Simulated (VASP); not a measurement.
# Ni3Ge (P1) in VASP: a series of runs, part 2 of 2

VASP 6.6.1. Earlier steps stand in the parts before.

## (4) Single point, PBEsol

Contents of INCAR:

```
SYSTEM = Ni3Ge
PREC = Accurate
ENCUT = 520
EDIFF = 1E-7
ISMEAR = 0
SIGMA = 0.1
LREAL = .FALSE.
LASPH = .TRUE.
NELM = 100
ALGO = Fast
ISIF = 2
LWAVE = .FALSE.
LCHARG = .FALSE.
GGA = PS
NBANDS = 30
```

Contents of KPOINTS:

```
regular mesh
0
G
  6 6 6
  0 0 0
```

Contents of POSCAR:

```
Ni3Ge
1.0
    3.4921308755      0.0330371922      0.0133476459
    0.0330371922      3.5189143404     -0.0344976617
    0.0133476459     -0.0344976617      3.5199447481
Ni Ge
3 1
Direct
    0.4739496166      0.0232595574      0.5124385135
   -0.0224428142      0.4625648026      0.4958186937
    0.4663278887      0.5002115001     -0.0363427871
   -0.0032233850      0.0275891387     -0.0046931609
```

Potentials or basis: VASP PAW PBE potentials, release 64 (Ni, Ge_d).

Run with:

```
cat potpaw_PBE.64/Ni/POTCAR potpaw_PBE.64/Ge_d/POTCAR > POTCAR
mpirun -np 1 vasp_std > vasp.out
```

OUTCAR:

```text
SYSTEM = Ni3Ge
   PREC = Accurate
   ENCUT = 520
   EDIFF = 1E-7
   ISMEAR = 0
   LREAL = .FALSE.
   LASPH = .TRUE.
   NELM = 100
   ISIF = 2
   GGA = PS

 ion  position               nearest neighbor table
   1  0.474  0.023  0.512-   3 2.29   2 2.30   2 2.36   4 2.37   3 2.46   4 2.48   4 2.50   4 2.57
                             3 2.58   2 2.62   3 2.64   2 2.65
   2  0.978  0.463  0.496-   1 2.30   4 2.31   4 2.35   1 2.36   3 2.38   3 2.42   3 2.53   3 2.60
                             1 2.62   4 2.63   1 2.65   4 2.68
   3  0.466  0.500  0.964-   1 2.29   4 2.36   2 2.38   2 2.42   4 2.45   1 2.46   4 2.47   2 2.53
                             1 2.58   2 2.60   1 2.64   4 2.65
   4  0.997  0.028  0.995-   2 2.31   2 2.35   3 2.36   1 2.37   3 2.45   3 2.47   1 2.48   1 2.50
                             1 2.57   2 2.63   3 2.65   2 2.68

  LATTYP: Found a triclinic cell.
 ALAT       =     3.4923126531
 B/A-ratio  =     1.4062617077
 C/A-ratio  =     1.7449356433
 COS(alpha) =     0.0048799845
 COS(beta)  =     0.5882935435
 COS(gamma) =     0.6976270717

  Lattice vectors:

 A1 = (  -3.4921308755,  -0.0330371922,  -0.0133476459)
 A2 = (  -3.4590936833,   3.4858771482,  -0.0478453076)
 A3 = (  -3.5385157136,  -3.5174538709,  -3.4987947323)

Analysis of symmetry for initial positions (statically):
=====================================================================
 Subroutine PRICEL returns:
 Original cell was already a primitive cell.

 Routine SETGRP: Setting up the symmetry group for a
 triclinic supercell.

 Subroutine GETGRP returns: Found  1 space group operations
 (whereof  1 operations were pure point group operations)
 out of a pool of  2 trial point group operations.

The static configuration has the point symmetry C_1 .

Analysis of symmetry for dynamics (positions and initial velocities):
=====================================================================
 Subroutine PRICEL returns:
 Original cell was already a primitive cell.

 Routine SETGRP: Setting up the symmetry group for a
 triclinic supercell.

 Subroutine GETGRP returns: Found  1 space group operations
 (whereof  1 operations were pure point group operations)
 out of a pool of  2 trial point group operations.

The dynamic configuration has the point symmetry C_1 .

 Subroutine INISYM returns: Found  1 space group operations
 (whereof  1 operations are pure point group operations),
 and found     1 'primitive' translations

----------------------------------------------------------------------------------------

                                     Primitive cell

  volume of cell :      43.2462

  direct lattice vectors                    reciprocal lattice vectors
     3.492130876  0.033037192  0.013347646     0.286387903 -0.002699648 -0.001112442
     0.033037192  3.518914340 -0.034497662    -0.002699648  0.284231312  0.002795882
     0.013347646 -0.034497662  3.519944748    -0.001112442  0.002795882  0.284126988

  length of vectors
     3.492312653  3.519238509  3.520139099     0.286402787  0.284257883  0.284142922

  position of ions in fractional coordinates (direct lattice)
     0.473949617  0.023259557  0.512438514
     0.977557186  0.462564803  0.495818694
     0.466327889  0.500211500  0.963657213
[... 36 lines left out ...]
            Coordinates               Weight
  0.000000  0.000000  0.000000      1.000000
  0.166667  0.000000  0.000000      2.000000
  0.333333 -0.000000  0.000000      2.000000
  0.500000  0.000000  0.000000      1.000000
  0.000000  0.166667 -0.000000      2.000000
  0.166667  0.166667 -0.000000      2.000000
[... 16 lines left out ...]
  0.333333  0.000000  0.166667      2.000000
  0.500000  0.000000  0.166667      2.000000
 [... further k-points ...]
   k-points           NKPTS =    112   k-points in BZ     NKDIM =    112   number of bands    NBANDS=     30
   number of dos      NEDOS =    301   number of ions     NIONS =      4
   total plane-waves  NPLWV =  21952
   dimension x,y,z NGX =    28 NGY =   28 NGZ =   28
   dimension x,y,z NGXF=    56 NGYF=   56 NGZF=   56
   ions per type =               3   1
   NGX,Y,Z   is equivalent  to a cutoff of  13.33, 13.23, 13.22 a.u.
   NGXF,Y,Z  is equivalent  to a cutoff of  26.66, 26.45, 26.45 a.u.
 SYSTEM =  Ni3Ge
   PREC   = accura    normal or accurate (medium, high low for compatibility)
   ISTART =      0    job   : 0-new  1-cont  2-samecut
   ICHARG =      2    charge: 1-file 2-atom 10-const
   ISPIN  =      1    spin polarized calculation?
   LNONCOLLINEAR =      F non collinear calculations
   LSORBIT =      F    spin-orbit coupling
   LASPH  =      T    aspherical Exc in radial PAW
   ENCUT  =  520.0 eV  38.22 Ry    6.18 a.u.   6.49  6.54  6.55*2*pi/ulx,y,z
   NELM   =    100;   NELMIN=  2; NELMDL= -5     # of ELM steps
   EDIFF  = 0.1E-06   stopping-criterion for ELM
   LREAL  =      F    real-space projection
   EDIFFG = 0.1E-05   stopping-criterion for IOM
   NSW    =      0    number of steps for IOM
   IBRION =     -1    ionic relax: 0-MD 1-quasi-New 2-CG
   NFREE  =      0    steps in history (QN), initial steepest desc. (CG)
   ISIF   =      2    stress and relaxation
   ISYM   =      2    0-nonsym 1-usesym 2-fastsym
   POTIM  = 0.5000    time-step for ionic-motion
   TEBEG  =    0.0;   TEEND  =   0.0 temperature during run
   PSTRESS=    0.0 pullay stress
   NELECT =      44.0000    total number of electrons
   NUPDOWN=      -1.0000    fix difference up-down
   EMIN   =  10.00;   EMAX   =-10.00  energy-range for DOS
   EFERMI =   0.00;   METHOD = LEGACY
   ISMEAR =     0;   SIGMA  =   0.10  broadening in eV -4-tet -1-fermi 0-gaus
   EFERMI_NEDOS =   21; number of points for ismear=-14 and -15
   IALGO  =     68    algorithm
   IMIX   =      4    mixing-type and parameters
     AMIX     =   0.40;   BMIX     =  1.00
     AMIX_MAG =   1.60;   BMIX_MAG =  1.00
  volume/ion in A,a.u.               =      10.81        72.96
  Fermi-wavevector in a.u.,A,eV,Ry     =   1.646555  3.111538 36.887362  2.711145
  Thomas-Fermi vector in A             =   2.736164
   LORBIT       =      0    0 simple, 1 ext, 2 COOP (PROOUT), +10 PAW based schemes
   GGA     = PS    functional components
   LHFCALC =     F    Hartree Fock is set to
   AEXX    =    0.0000 exact exchange contribution
   IVDW    =     0    specifies the selected vdW correction
   LEPSILON=     F    determine dielectric tensor
   LRPA    =     F    only Hartree local field effects (RPA)
 non-spin polarized calculation
 RMM-DIIS sequential band-by-band and
 Gauss-broadening in eV      SIGMA  =   0.10
  energy-cutoff  :      520.00
  volume of cell :       43.25
 maximum number of plane-waves:      1183
 NGX is ok and might be reduce to    28
   NGX = 13   NGY = 13   NGZ = 13

 number of electron      44.0000003 magnetization

 Free energy of the ion-electron system (eV)
  ---------------------------------------------------
  ext. energy  EPLUGINS =         0.00000000
  ---------------------------------------------------
  free energy    TOTEN  =       -24.26867654 eV

  energy without entropy =      -24.25906139  energy(sigma->0) =      -24.26386897

 E-fermi :  10.4534     XC(G=0): -13.7307

 val. band max:       10.4532300637   @ k =   0.0000   0.0000   0.0000
 cond. band min:      10.4541341886   @ k =  -0.0000   0.0000   0.3333
 fundamental gap:      0.0009041249
 Fermi energy:        10.4533903123

 k-point     1 :       0.0000    0.0000    0.0000
  band No.  band energies     occupation
      1     -14.1330      2.00000
      2     -14.1310      2.00000
      3     -14.1207      2.00000
      4     -14.1161      2.00000
      5     -14.1101      2.00000
      6      -2.2700      2.00000
[... 781 lines left out ...]
     29      19.4735      0.00000
     30      22.6629      0.00000

 [... further k-points ...]

------------------------ aborting loop because EDIFF is reached ----------------------------------------

  FORCE on cell =-STRESS in cart. coord.  units (eV):
  Direction    XX          YY          ZZ          XY          YZ          ZX
  --------------------------------------------------------------------------------------
  -------------------------------------------------------------------------------------
  Total        2.7090336      2.6422723      2.4347076     -0.5029418      1.0684853     -0.3175261
  in kB      100.3637399     97.8903780     90.2005623    -18.6328869     39.5850301    -11.7636444
  external PRESSURE =      96.1515601 kB  Pullay stress =       0.0000000 kB

 VOLUME and BASIS-vectors are now :
 -----------------------------------------------------------------------------
  energy-cutoff  :      520.00
  volume of cell :       43.25
      direct lattice vectors                 reciprocal lattice vectors
     3.492130876  0.033037192  0.013347646     0.286387903 -0.002699648 -0.001112442
     0.033037192  3.518914340 -0.034497662    -0.002699648  0.284231312  0.002795882
     0.013347646 -0.034497662  3.519944748    -0.001112442  0.002795882  0.284126988

 POSITION                                       TOTAL-FORCE (eV/Angst)
 -----------------------------------------------------------------------------------
      1.66270      0.07983      1.80928         0.627596     -1.988298     -1.323249
      3.43566      1.64292      1.74235        -0.517845      2.206909     -0.602095
      1.65787      1.74236      3.38099         0.607228      1.137631      1.656294
      3.49507      0.09568      3.51578        -0.716978     -1.356243      0.269050
 -----------------------------------------------------------------------------------
    total drift:                               -0.000782     -0.000114     -0.000734

  FREE ENERGIE OF THE ION-ELECTRON SYSTEM (eV)
  ---------------------------------------------------
  free  energy   TOTEN  =       -24.2686765446 eV

  energy  without entropy=      -24.2590613928  energy(sigma->0) =      -24.26386897
```

It took 4.4 min on 1 thread of Intel Xeon Platinum 8175M at 2.50GHz (Skylake/Cascade Lake), shared host; peak memory 0.24 GiB.

Results:

| Property | Result |
| --- | --- |
| Free energy | -24.2687 eV |
| Pressure | 9.6 GPa |
| Largest force | 2.469 eV/Å |
| Band gap on the k mesh | zero (band 22 reaches 10.46 eV, above the bottom of band 23 at 10.24 eV) |

Forces in eV/Å, atoms in the order of the input:
```
Ni   0.628 -1.988 -1.323
Ni  -0.518  2.207 -0.602
Ni   0.607  1.138  1.656
Ge  -0.717 -1.356  0.269
```

Caveat: the PAW data sets were made with another functional, which shifts forces and pressure a little. Spin polarisation is off, so any magnetic state and its effect on volume and gap are missing.

## (5) Single point, PBEsol

Contents of INCAR:

```
PREC = Accurate ; ENCUT = 590
EDIFF = 1E-6 ; ISMEAR = 0
SIGMA = 0.1 ; LREAL = F
LASPH = T ; NELM = 120
ALGO = Normal ; ISIF = 2
LWAVE = F ; LCHARG = F
GGA = PS ; NBANDS = 42
GGA_COMPAT = F
```

Contents of KPOINTS:

```
Automatic mesh
0
Gamma
  2 2 2
```

POSCAR is that of step 4.

Potentials or basis: VASP PAW PBE potentials, release 64 (Ni_sv_GW, Ge_d).

Run with:

```
cat potpaw_PBE.64/Ni_sv_GW/POTCAR potpaw_PBE.64/Ge_d/POTCAR > POTCAR
mpirun -np 1 vasp_std > vasp.out
```

Wall time 20 s (1 thread of AMD EPYC 9R45 (Zen 5), shared host); peak memory 0.14 GiB.

The run converged. Its results:

```yaml
Free_energy: -27.1072 eV
Pressure: 3.6 GPa
Largest_force: 2.709 eV/Å
Band_gap_on_the_k_mesh: zero (band 34 reaches 9.02 eV, above the bottom of band 35 at 8.84 eV)
```

Forces in eV/Å, atoms in the order of the input:
```
Ni   0.772 -2.141 -1.468
Ni  -0.532  2.290 -0.796
Ni   0.679  1.502  2.012
Ge  -0.919 -1.650  0.252
```

Stress tensor (GPa, compression positive):
```
 5.44 -1.96 -1.31
-1.96  0.95  4.22
-1.31  4.22  4.29
```

Levels at points of the mesh, in eV from the Fermi level:
| k point | band 30 | band 31 | band 32 | band 33 | band 34 | band 35 | band 36 | band 37 | band 38 | band 39 |
| --- | --- | --- | --- | --- | --- | --- | --- | --- | --- | --- |
| (0.00, 0.00, 0.00) | -0.55 | -0.50 | -0.17 | -0.02 | 0.00 | 0.01 | 0.05 | 4.22 | 6.95 | 7.17 |
| (0.50, 0.00, 0.00) | -1.15 | -1.01 | -0.97 | -0.56 | 0.00 | 3.89 | 4.03 | 4.94 | 5.93 | 6.17 |
| (0.00, 0.50, 0.00) | -1.21 | -1.14 | -0.89 | -0.58 | 0.00 | 3.69 | 3.76 | 5.16 | 6.05 | 6.32 |
| (0.50, 0.50, 0.00) | -1.33 | -1.09 | -1.03 | -0.81 | -0.77 | 0.64 | 0.77 | 5.89 | 6.89 | 8.76 |
| (0.00, 0.00, 0.50) | -1.22 | -1.16 | -0.99 | -0.55 | -0.01 | 3.55 | 3.95 | 5.31 | 6.01 | 6.25 |
| (0.50, 0.00, 0.50) | -1.39 | -1.12 | -1.05 | -0.84 | -0.75 | 0.66 | 0.71 | 5.32 | 7.51 | 8.67 |
| (0.00, 0.50, 0.50) | -1.33 | -1.03 | -1.02 | -0.88 | -0.83 | 0.60 | 0.79 | 5.81 | 7.21 | 8.81 |
| (0.50, 0.50, 0.50) | -1.24 | -1.14 | -1.09 | -0.47 | -0.25 | -0.18 | -0.05 | 0.85 | 4.19 | 4.30 |

Caveat: the k points lie up to 0.90 Å⁻¹ apart; the PAW data sets were made with another functional, which shifts forces and pressure a little.

## (6) Summary

| potentials or basis | k mesh | cutoff (eV) | second run | gap on the mesh (eV) | pressure (GPa) | largest force (eV/Å) |
| --- | --- | --- | --- | --- | --- | --- |
| VASP PAW PBE potentials, release 64 (Ni, Ge_d) | 2 × 2 × 2 | 520 | - | none | 6.6 | 2.64 |
| VASP PAW PBE potentials, release 64 (Ni, Ge_d) | 4 × 4 × 4 | 520 | - | none | 9.6 | 2.50 |
| VASP PAW PBE potentials, release 64 (Ni, Ge_d) | 6 × 6 × 6 | 520 | - | none | 9.6 | 2.47 |
| VASP PAW PBE potentials, release 64 (Ni_sv_GW, Ge_d) | 2 × 2 × 2 | 590 | valence_matched | none | 3.6 | 2.71 |

Alike in all rows: task single point; level PBEsol; no spin polarisation; cell as given; smearing gaussian 0.1 eV.

Caveats: some runs use coarse meshes; the PAW data sets were made with another functional, which shifts forces and pressure a little.

Absolute energies hang on the potentials; compare differences alone.
